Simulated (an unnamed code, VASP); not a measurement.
PtSeS4 in VASP and in the unnamed code

INCAR

```
  PREC = Accurate
  ENCUT = 600
  EDIFF = 1E-6
  ISMEAR = 0
  SIGMA = 0.1
  LREAL = F
  LASPH = T
  NELM = 80
  ALGO = Normal
  ISIF = 3
  LWAVE = F
  LCHARG = F
  GGA = PE
  IBRION = 2
  NSW = 90
  EDIFFG = -0.04
```

File KPOINTS:

```
regular mesh
0
Gamma
  4 4 4
```

File POSCAR:

```
PtSeS4
1.0
   -2.8948071400      2.8948071400      3.7062463900
    2.8948071400     -2.8948071400      3.7062463900
    2.8948071400      2.8948071400     -3.7062463900
Pt Se S
1 1 4
Direct
    0.5000000000      0.5000000000      0.0000000000
    0.0000000000      0.0000000000      0.0000000000
    0.0344968100      0.0344968100      0.3366426200
    0.9655031900      0.3021458100      0.0000000000
    0.3021458100      0.9655031900      0.0000000000
    0.6978541900      0.6978541900      0.6633573800
```

Input for the unnamed code:

```yaml
crystal:
  lattice:
    - [-2.89480714, 2.89480714, 3.70624639]
    - [2.89480714, -2.89480714, 3.70624639]
    - [2.89480714, 2.89480714, -3.70624639]
  atoms:
    - { symbol: Pt, position: [0.5, 0.5, 0.0] }
    - { symbol: Se, position: [0.0, 0.0, 0.0] }
    - { symbol: S, position: [0.03449681, 0.03449681, 0.33664262] }
    - { symbol: S, position: [0.96550319, 0.30214581, 0.0] }
    - { symbol: S, position: [0.30214581, 0.96550319, 0.0] }
    - { symbol: S, position: [0.69785419, 0.69785419, 0.66335738] }
basis:
  ecutwfc: 420
kpoints:
  mp_grid: { grid: [4, 4, 4] }
hamiltonian:
  xc: pbe
scf:
  occupations: { method: gaussian, width: 0.1 }
  lower_state_search: "off"
output:
  forces: true
  stress: true
  eigenvalues: true
relax:
  adjacent_minimum: "off"
  f_tol: 0.04
  max_steps: 70
  cell: { stress_tol: 0.4 }
```

Change from the starting cell: species swapped into the NaClO4 type (I-42m, No. 121).

Alike in both runs: task relaxation of cell and atoms; functional PBE; k mesh 4 × 4 × 4; occupations gaussian, width 0.1 eV; no spin polarisation.

|  | VASP | unnamed code |
| --- | --- | --- |
| version | VASP 6.6.1 | unnamed code |
| potentials or method | VASP PAW PBE potentials, release 64 (Pt, Se, S), cutoff 600 eV | scalar-relativistic, plane waves, PAW |
| valence electrons in the cell | 40 | 58 |

```csv
,VASP,unnamed code,unnamed code less VASP
"gap on the k mesh at the Fermi level, each at its own relaxed structure (eV)",none,none,-
relaxed volume (Å³/atom),27.76,28.39,+0.635
relaxed cell length with the largest relative difference (Å),6.469,6.548,+0.0793
```

A gap of «none» marks a metal or a gap that the smearing closes. VASP's potentials hold 40 valence electrons a cell and the unnamed code's 58, so a difference there can come from the potentials and not from the codes.

The k mesh is coarse, so the values compare programs but aren't converged. Neither program's run includes spin-orbit coupling. Noted on VASP's run: the volume moved by over 15 %.

Run times:

|  | VASP | unnamed code |
| --- | --- | --- |
| wall time | not given | 71 s |
| run on | 1 core | 1 thread |
| processor | Intel Xeon Platinum 8259CL (Skylake/Cascade Lake) | Intel Xeon Platinum 8488C (Sapphire Rapids) |
| launch command | `mpirun -np 1 vasp_std > vasp.out` | `dft run input.yaml --threads 1 --pin off --max-ram 2560MiB --backend cpu --events-out ev --progress --plain --runs-dir out` |

Each time is that of a single run on a shared host, so it is rough. The unnamed code's time covers its whole relaxation, of 17 steps. The unnamed code was a development build. These times show the scale of the cost.
